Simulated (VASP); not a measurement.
# Ge in VASP: notebook

Runs on Ge. Level: PBEsol. Tasks: single point.

All numbers are computed with VASP 6.6.1; they aren't measurements. Logs are shortened: lines on timing, memory, paths and dates and some standing lists are left out, and cuts for length are marked.

## Step 1: The cell of the first run

The structure is hexagonal, space group P6_3/mmc (No. 194). Conventional cell: a = 4.030 Å, b = 4.030 Å, c = 13.244 Å, α = 90.00°, β = 90.00°, γ = 120.00°. Within 3.3 Å of Ge (site symmetry 3m) lie 4 Ge at 2.47 to 2.49 Å. Within 3.3 Å of Ge (site symmetry 3m) lie 4 Ge at 2.47 Å.

This isn't the form of Ge at room conditions, which is diamond.

## Step 2: Single point, PBEsol (23.28 Å³/atom)

INCAR reads:

```
SYSTEM = Ge
PREC     = Accurate       ! precision mode
ENCUT    = 520            ! plane-wave cutoff, eV
EDIFF    = 1E-6           ! SCF threshold, eV
ISMEAR   = -1             ! smearing method
SIGMA    = 0.05           ! smearing width, eV
LREAL    = .False.        ! projectors in reciprocal space
LASPH    = .True.         ! aspherical terms in the spheres
NELM     = 80             ! most SCF steps
ALGO     = Normal         ! electronic algorithm
ISIF     = 2              ! what is computed and relaxed
LWAVE    = .False.        ! write WAVECAR
LCHARG   = .False.        ! write CHGCAR
GGA      = PS             ! functional
NBANDS   = 66             ! bands
```

KPOINTS reads:

```
regular mesh
0
Gamma
  8 8 2
  0 0 0
```

POSCAR reads:

```
Ge
1.0
    4.0296273552      0.0000000000      0.0000000000
   -2.0148136776      3.4897596574      0.0000000000
    0.0000000000      0.0000000000     13.2438399083
Ge
8
Direct
    0.3333333333      0.6666666667      0.1559415700
    0.6666666667      0.3333333333      0.8440584300
    0.6666666667      0.3333333333      0.6559415700
    0.3333333333      0.6666666667      0.3440584300
    0.0000000000      0.0000000000      0.0931488400
    0.0000000000      0.0000000000      0.9068511600
    0.0000000000      0.0000000000      0.5931488400
    0.0000000000      0.0000000000      0.4068511600
```

Potentials or basis: VASP PAW PBE potentials, release 64 (Ge_d).

Launch:

```bash
> cat potpaw_PBE.64/Ge_d/POTCAR > POTCAR
> mpirun -np 1 vasp_std > vasp.out
```

OUTCAR:

```text
SYSTEM = Ge
   PREC = Accurate
   ENCUT = 520
   EDIFF = 1E-6
   ISMEAR = -1
   LREAL = .False.
   LASPH = .True.
   NELM = 80
   ISIF = 2
   GGA = PS

 ion  position               nearest neighbor table
   1  0.333  0.667  0.156-   5 2.47   5 2.47   5 2.47   4 2.49
   2  0.667  0.333  0.844-   6 2.47   6 2.47   6 2.47   3 2.49
   3  0.667  0.333  0.656-   7 2.47   7 2.47   7 2.47   2 2.49
   4  0.333  0.667  0.344-   8 2.47   8 2.47   8 2.47   1 2.49
   5  0.000  0.000  0.093-   6 2.47   1 2.47   1 2.47   1 2.47
   6  0.000  0.000  0.907-   5 2.47   2 2.47   2 2.47   2 2.47
   7  0.000  0.000  0.593-   8 2.47   3 2.47   3 2.47   3 2.47
   8  0.000  0.000  0.407-   7 2.47   4 2.47   4 2.47   4 2.47

  LATTYP: Found a hexagonal cell.
 ALAT       =     4.0296273552
 C/A-ratio  =     3.2866165382

  Lattice vectors:

 A1 = (   4.0296273552,   0.0000000000,   0.0000000000)
 A2 = (  -2.0148136776,   3.4897596574,   0.0000000000)
 A3 = (   0.0000000000,   0.0000000000,  13.2438399083)

Analysis of symmetry for initial positions (statically):
=====================================================================
 Subroutine PRICEL returns:
 Original cell was already a primitive cell.

 Routine SETGRP: Setting up the symmetry group for a
 hexagonal supercell.

 Subroutine GETGRP returns: Found 24 space group operations
 (whereof 12 operations were pure point group operations)
 out of a pool of 24 trial point group operations.

The static configuration has the point symmetry D_3d.
 The point group associated with its full space group is D_6h.

Analysis of symmetry for dynamics (positions and initial velocities):
=====================================================================
 Subroutine PRICEL returns:
 Original cell was already a primitive cell.

 Routine SETGRP: Setting up the symmetry group for a
 hexagonal supercell.

 Subroutine GETGRP returns: Found 24 space group operations
 (whereof 12 operations were pure point group operations)
 out of a pool of 24 trial point group operations.

The dynamic configuration has the point symmetry D_3d.
 The point group associated with its full space group is D_6h.

 Subroutine INISYM returns: Found 24 space group operations
 (whereof 12 operations are pure point group operations),
 and found     1 'primitive' translations

----------------------------------------------------------------------------------------

[... 104 lines left out ...]
   NFREE  =      0    steps in history (QN), initial steepest desc. (CG)
   ISIF   =      2    stress and relaxation
   ISYM   =      2    0-nonsym 1-usesym 2-fastsym
   POTIM  = 0.5000    time-step for ionic-motion
   TEBEG  =    0.0;   TEEND  =   0.0 temperature during run
   PSTRESS=    0.0 pullay stress
   NELECT =     112.0000    total number of electrons
   NUPDOWN=      -1.0000    fix difference up-down
   EMIN   =  10.00;   EMAX   =-10.00  energy-range for DOS
   EFERMI =   0.00;   METHOD = LEGACY
   ISMEAR =    -1;   SIGMA  =   0.05  broadening in eV -4-tet -1-fermi 0-gaus
   EFERMI_NEDOS =   21; number of points for ismear=-14 and -15
   IALGO  =     38    algorithm
   IMIX   =      4    mixing-type and parameters
     AMIX     =   0.40;   BMIX     =  1.00
     AMIX_MAG =   1.60;   BMIX_MAG =  1.00
  volume/ion in A,a.u.               =      23.28       157.10
  Fermi-wavevector in a.u.,A,eV,Ry     =   1.381835  2.611289 25.979874  1.909467
  Thomas-Fermi vector in A             =   2.506582
   LORBIT       =      0    0 simple, 1 ext, 2 COOP (PROOUT), +10 PAW based schemes
   GGA     = PS    functional components
   LHFCALC =     F    Hartree Fock is set to
   AEXX    =    0.0000 exact exchange contribution
   IVDW    =     0    specifies the selected vdW correction
   LEPSILON=     F    determine dielectric tensor
   LRPA    =     F    only Hartree local field effects (RPA)
 non-spin polarized calculation
  energy-cutoff  :      520.00
  volume of cell :      186.24
 maximum number of plane-waves:      5045
 NGX is ok and might be reduce to    30

 number of electron     112.0000064 magnetization

 Free energy of the ion-electron system (eV)
  ---------------------------------------------------
  ext. energy  EPLUGINS =         0.00000000
  ---------------------------------------------------
  free energy    TOTEN  =       -39.40619962 eV

  energy without entropy =      -39.40321575  energy(sigma->0) =      -39.40470768

 E-fermi :   4.6008     XC(G=0):  -9.9944

 val. band max:        4.5948086204   @ k =   0.0000   0.0000   0.0000
 cond. band min:       4.6756635599   @ k =   0.0000   0.0000   0.0000
 fundamental gap:      0.0808549395
 Fermi energy:         4.6007796580

 k-point     1 :       0.0000    0.0000    0.0000
  band No.  band energies     occupation
      1     -20.1640      2.00000
      2     -20.1640      2.00000
      3     -20.1554      2.00000
      4     -20.1554      2.00000
      5     -20.1511      2.00000
      6     -20.1511      2.00000
[... 1369 lines left out ...]
     65       9.8064      0.00000
     66       9.8102      0.00000

------------------------ aborting loop because EDIFF is reached ----------------------------------------

  FORCE on cell =-STRESS in cart. coord.  units (eV):
  Direction    XX          YY          ZZ          XY          YZ          ZX
  --------------------------------------------------------------------------------------
  -------------------------------------------------------------------------------------
  Total       -1.4791519     -1.4791519     -1.7993487      0.0000000      0.0000000     -0.0000000
  in kB      -12.7247437    -12.7247437    -15.4793096      0.0000000      0.0000000     -0.0000000
  external PRESSURE =     -13.6429323 kB  Pullay stress =       0.0000000 kB

 VOLUME and BASIS-vectors are now :
 -----------------------------------------------------------------------------
  energy-cutoff  :      520.00
  volume of cell :      186.24
      direct lattice vectors                 reciprocal lattice vectors
     4.029627355  0.000000000  0.000000000     0.248161905  0.143276343  0.000000000
    -2.014813678  3.489759657  0.000000000     0.000000000  0.286552685  0.000000000
     0.000000000  0.000000000 13.243839908     0.000000000  0.000000000  0.075506802

 POSITION                                       TOTAL-FORCE (eV/Angst)
 -----------------------------------------------------------------------------------
     -0.00000      2.32651      2.06527         0.000000     -0.000000     -0.010990
      2.01481      1.16325     11.17857         0.000000     -0.000000      0.010990
      2.01481      1.16325      8.68719        -0.000000     -0.000000     -0.010990
     -0.00000      2.32651      4.55665        -0.000000      0.000000      0.010990
      0.00000      0.00000      1.23365        -0.000000      0.000000      0.004538
      0.00000      0.00000     12.01019         0.000000     -0.000000     -0.004538
      0.00000      0.00000      7.85557         0.000000     -0.000000      0.004538
      0.00000      0.00000      5.38827        -0.000000      0.000000     -0.004538
 -----------------------------------------------------------------------------------
    total drift:                                0.000000      0.000000      0.000000

  FREE ENERGIE OF THE ION-ELECTRON SYSTEM (eV)
  ---------------------------------------------------
  free  energy   TOTEN  =       -39.4061996184 eV

  energy  without entropy=      -39.4032157468  energy(sigma->0) =      -39.40470768
```

Wall time 6.1 min (1 thread of Intel Xeon Platinum 8259CL at 2.50GHz (Skylake/Cascade Lake), shared host); peak memory 0.37 GiB.

Results:

```
Free energy            : -39.4062 eV
Pressure               : -1.4 GPa
Largest force          : 0.011 eV/Å
Band gap on the k mesh : 0.08 eV
```

Forces in eV/Å, atoms in the order of the input:
```
Ge   0.000  0.000 -0.011
Ge   0.000  0.000  0.011
Ge   0.000  0.000 -0.011
Ge   0.000  0.000  0.011
Ge   0.000  0.000  0.005
Ge   0.000  0.000 -0.005
Ge   0.000  0.000  0.005
Ge   0.000  0.000 -0.005
```

Stress tensor (GPa, compression positive):
```
-1.27  0.00  0.00
 0.00 -1.27  0.00
 0.00  0.00 -1.55
```

Levels at points of the mesh, in eV from the valence-band top:
| k point | band 52 | band 53 | band 54 | band 55 | band 56 | band 57 | band 58 | band 59 | band 60 | band 61 |
| --- | --- | --- | --- | --- | --- | --- | --- | --- | --- | --- |
| (0.00, 0.00, 0.00) | -0.78 | -0.78 | -0.21 | -0.11 | 0.00 | 0.08 | 0.08 | 0.44 | 0.74 | 2.41 |
| (0.50, 0.00, 0.00) | -2.33 | -2.32 | -2.31 | -1.75 | -1.37 | 0.17 | 0.34 | 0.61 | 1.41 | 1.75 |
| (0.00, 0.00, 0.50) | -1.23 | -0.25 | -0.25 | -0.25 | -0.25 | 0.11 | 0.11 | 1.06 | 1.06 | 2.79 |
| (0.50, 0.00, 0.50) | -2.80 | -2.51 | -2.51 | -1.70 | -1.70 | 0.64 | 0.64 | 1.24 | 1.24 | 2.21 |

Caveat: the PAW data sets were made with another functional, which shifts forces and pressure a little. A k mesh can miss the band edges.

## Step 3: Single point, PBEsol (23.74 Å³/atom)

This run uses another cell than the first one, of 23.74 Å³/atom.

INCAR reads:

```
PREC = Accurate ; ENCUT = 520
EDIFF = 1E-7 ; ISMEAR = -1
SIGMA = 0.05 ; LREAL = F
LASPH = T ; NELM = 100
ALGO = Normal ; ISIF = 2
LWAVE = F ; LCHARG = F
GGA = PS ; NBANDS = 66
```

KPOINTS reads:

```
regular mesh
0
Gamma
  8 8 2
```

Edit POSCAR of step 2 so:

```diff
@@ -2,5 +2,5 @@
 1.0
-    4.0296273552      0.0000000000      0.0000000000
-   -2.0148136776      3.4897596574      0.0000000000
-    0.0000000000      0.0000000000     13.2438399083
+    4.0557944998      0.0000000000      0.0000000000
+   -2.0278972499      3.5124210694      0.0000000000
+    0.0000000000      0.0000000000     13.3298412785
 Ge
```

Potentials or basis: VASP PAW PBE potentials, release 64 (Ge_d).

Launch:

```bash
> cat potpaw_PBE.64/Ge_d/POTCAR > POTCAR
> mpirun -np 1 vasp_std > vasp.out
```

OUTCAR:

```text
PREC = Accurate
   ENCUT = 520
   EDIFF = 1E-7
   ISMEAR = -1
   LREAL = F
   LASPH = T
   NELM = 100
   ISIF = 2
   GGA = PS

 ion  position               nearest neighbor table
   1  0.333  0.667  0.156-   5 2.49   5 2.49   5 2.49   4 2.51
   2  0.667  0.333  0.844-   6 2.49   6 2.49   6 2.49   3 2.51
   3  0.667  0.333  0.656-   7 2.49   7 2.49   7 2.49   2 2.51
   4  0.333  0.667  0.344-   8 2.49   8 2.49   8 2.49   1 2.51
   5  0.000  0.000  0.093-   6 2.48   1 2.49   1 2.49   1 2.49
   6  0.000  0.000  0.907-   5 2.48   2 2.49   2 2.49   2 2.49
   7  0.000  0.000  0.593-   8 2.48   3 2.49   3 2.49   3 2.49
   8  0.000  0.000  0.407-   7 2.48   4 2.49   4 2.49   4 2.49

  LATTYP: Found a hexagonal cell.
 ALAT       =     4.0557944998
 C/A-ratio  =     3.2866165382

  Lattice vectors:

 A1 = (   4.0557944998,   0.0000000000,   0.0000000000)
 A2 = (  -2.0278972499,   3.5124210694,   0.0000000000)
 A3 = (   0.0000000000,   0.0000000000,  13.3298412785)

Analysis of symmetry for initial positions (statically):
=====================================================================
 Subroutine PRICEL returns:
 Original cell was already a primitive cell.

 Routine SETGRP: Setting up the symmetry group for a
 hexagonal supercell.

 Subroutine GETGRP returns: Found 24 space group operations
 (whereof 12 operations were pure point group operations)
 out of a pool of 24 trial point group operations.

The static configuration has the point symmetry D_3d.
 The point group associated with its full space group is D_6h.

Analysis of symmetry for dynamics (positions and initial velocities):
=====================================================================
 Subroutine PRICEL returns:
 Original cell was already a primitive cell.

[... 135 lines left out ...]
     AMIX_MAG =   1.60;   BMIX_MAG =  1.00
  volume/ion in A,a.u.               =      23.74       160.18
  Fermi-wavevector in a.u.,A,eV,Ry     =   1.372919  2.594441 25.645722  1.884907
  Thomas-Fermi vector in A             =   2.498483
   LORBIT       =      0    0 simple, 1 ext, 2 COOP (PROOUT), +10 PAW based schemes
   GGA     = PS    functional components
   LHFCALC =     F    Hartree Fock is set to
   AEXX    =    0.0000 exact exchange contribution
   IVDW    =     0    specifies the selected vdW correction
   LEPSILON=     F    determine dielectric tensor
   LRPA    =     F    only Hartree local field effects (RPA)
 non-spin polarized calculation
  energy-cutoff  :      520.00
  volume of cell :      189.89
 maximum number of plane-waves:      5142
   NGX = 15   NGY = 15   NGZ = 49

 number of electron     111.9999965 magnetization

 Free energy of the ion-electron system (eV)
  ---------------------------------------------------
  ext. energy  EPLUGINS =         0.00000000
  ---------------------------------------------------
  free energy    TOTEN  =       -39.36367751 eV

  energy without entropy =      -39.36034382  energy(sigma->0) =      -39.36201067

 E-fermi :   4.3959     XC(G=0):  -9.9035

 val. band max:        4.3896324090   @ k =   0.0000   0.0000   0.0000
 cond. band min:       4.4740771792   @ k =   0.0000   0.0000   0.5000
 fundamental gap:      0.0844447702
 Fermi energy:         4.3958843358

 k-point     1 :       0.0000    0.0000    0.0000
  band No.  band energies     occupation
      1     -20.3204      2.00000
      2     -20.3204      2.00000
      3     -20.3122      2.00000
      4     -20.3122      2.00000
      5     -20.3082      2.00000
      6     -20.3082      2.00000
[... 1369 lines left out ...]
     65       9.5699      0.00000
     66       9.5724      0.00000

------------------------ aborting loop because EDIFF is reached ----------------------------------------

  FORCE on cell =-STRESS in cart. coord.  units (eV):
  Direction    XX          YY          ZZ          XY          YZ          ZX
  --------------------------------------------------------------------------------------
  -------------------------------------------------------------------------------------
  Total       -2.8055362     -2.8055362     -3.1589398      0.0000000      0.0000000     -0.0000000
  in kB      -23.6711286    -23.6711286    -26.6528976      0.0000000      0.0000000     -0.0000000
  external PRESSURE =     -24.6650516 kB  Pullay stress =       0.0000000 kB

 VOLUME and BASIS-vectors are now :
 -----------------------------------------------------------------------------
  energy-cutoff  :      520.00
  volume of cell :      189.89
      direct lattice vectors                 reciprocal lattice vectors
     4.055794500  0.000000000  0.000000000     0.246560816  0.142351953  0.000000000
    -2.027897250  3.512421069  0.000000000     0.000000000  0.284703907  0.000000000
     0.000000000  0.000000000 13.329841279     0.000000000  0.000000000  0.075019648

 POSITION                                       TOTAL-FORCE (eV/Angst)
 -----------------------------------------------------------------------------------
     -0.00000      2.34161      2.07868        -0.000000     -0.000000     -0.018465
      2.02790      1.17081     11.25116         0.000000     -0.000000      0.018465
      2.02790      1.17081      8.74360         0.000000      0.000000     -0.018465
     -0.00000      2.34161      4.58624        -0.000000     -0.000000      0.018465
      0.00000      0.00000      1.24166        -0.000000      0.000000      0.005076
      0.00000      0.00000     12.08818        -0.000000      0.000000     -0.005076
      0.00000      0.00000      7.90658        -0.000000     -0.000000      0.005076
      0.00000      0.00000      5.42326        -0.000000      0.000000     -0.005076
 -----------------------------------------------------------------------------------
    total drift:                                0.000000      0.000000      0.000000

  FREE ENERGIE OF THE ION-ELECTRON SYSTEM (eV)
  ---------------------------------------------------
  free  energy   TOTEN  =       -39.3636775066 eV

  energy  without entropy=      -39.3603438250  energy(sigma->0) =      -39.36201067
```

stdout:

```text
POSCAR found type information on POSCAR Ge
 POSCAR found :  1 types and       8 ions
 scaLAPACK will be used
 -----------------------------------------------------------------------------
|                                                                             |
|                                                                             |
|     You enforced a specific xc type in the INCAR file but a different       |
|     I HOPE YOU KNOW WHAT YOU ARE DOING!                                     |
|                                                                             |
 -----------------------------------------------------------------------------

 LDA part: xc-table for (Slater+PW92), standard interpolation
 POSCAR, INCAR and KPOINTS ok, starting setup
 FFT: planning ... GRIDC
 FFT: planning ... GRID_SOFT
 FFT: planning ... GRID
 WAVECAR not read
 entering main loop
```

It took 6.1 min on 1 thread of Intel Xeon Platinum 8259CL at 2.50GHz (Skylake/Cascade Lake), shared host; peak memory 0.38 GiB.

Results:

| Property | Result |
| --- | --- |
| Free energy | -39.3637 eV |
| Pressure | -2.5 GPa |
| Largest force | 0.018 eV/Å |
| Band gap on the k mesh | 0.08 eV (least direct gap 0.10 eV) |

Forces on the atoms (eV/Å):
```
Ge   0.000  0.000 -0.018
Ge   0.000  0.000  0.018
Ge   0.000  0.000 -0.018
Ge   0.000  0.000  0.018
Ge   0.000  0.000  0.005
Ge   0.000  0.000 -0.005
Ge   0.000  0.000  0.005
Ge   0.000  0.000 -0.005
```

Stress tensor (GPa, compression positive):
```
-2.37  0.00  0.00
 0.00 -2.37  0.00
 0.00  0.00 -2.67
```

Caveat: the PAW data sets were made with another functional, which shifts forces and pressure a little.

(Part 1 of 2 ends here.)
